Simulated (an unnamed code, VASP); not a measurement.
## Two plane-wave programs on Y

```
Y
1.0
     3.68357    0.00000    0.00000
    -1.84179    3.19007    0.00000
     0.00000    0.00000    5.69604
Y
2
Direct
  0.33333 0.66667 0.25000
  0.66667 0.33333 0.75000
```

Alike in both runs: functional r2SCAN; k mesh 18 × 18 × 10; occupations gaussian, width 0.1 eV; no spin polarisation.

The unnamed code relaxed the structure, and its values are those at the end. VASP's run is a single point on that final structure, the one shown.

```csv
,VASP,unnamed code
version,VASP 6.6.1,unnamed code
potentials or method,"VASP PAW PBE potentials, release 64 (Y_sv)","scalar-relativistic, plane waves, PAW"
plane-wave cutoff (eV),520,600
valence electrons in the cell,22,22
```

```csv
,VASP,unnamed code,unnamed code less VASP
gap on the k mesh at the Fermi level (eV),none,none,-
pressure (GPa),0.0,0.0,0.00
```

VASP's potentials were made for PBE, not for r2SCAN. A gap of «none» marks a metal or a gap that the smearing closes. The functional is the same, so the differences come from potentials, cutoffs and numerics.

Cost of the runs:

- unnamed code: 57 s of wall time on 4 threads of an Arm Neoverse V1, started by `dft run input.yaml --threads 4 --pin off --max-ram 10240MiB --backend cpu --events-out ev --progress --plain --runs-dir out`.

Each time is that of a single run on a host shared with other jobs, which can slow it. The unnamed code's time covers its whole relaxation, of 5 steps. The unnamed code was a development build.
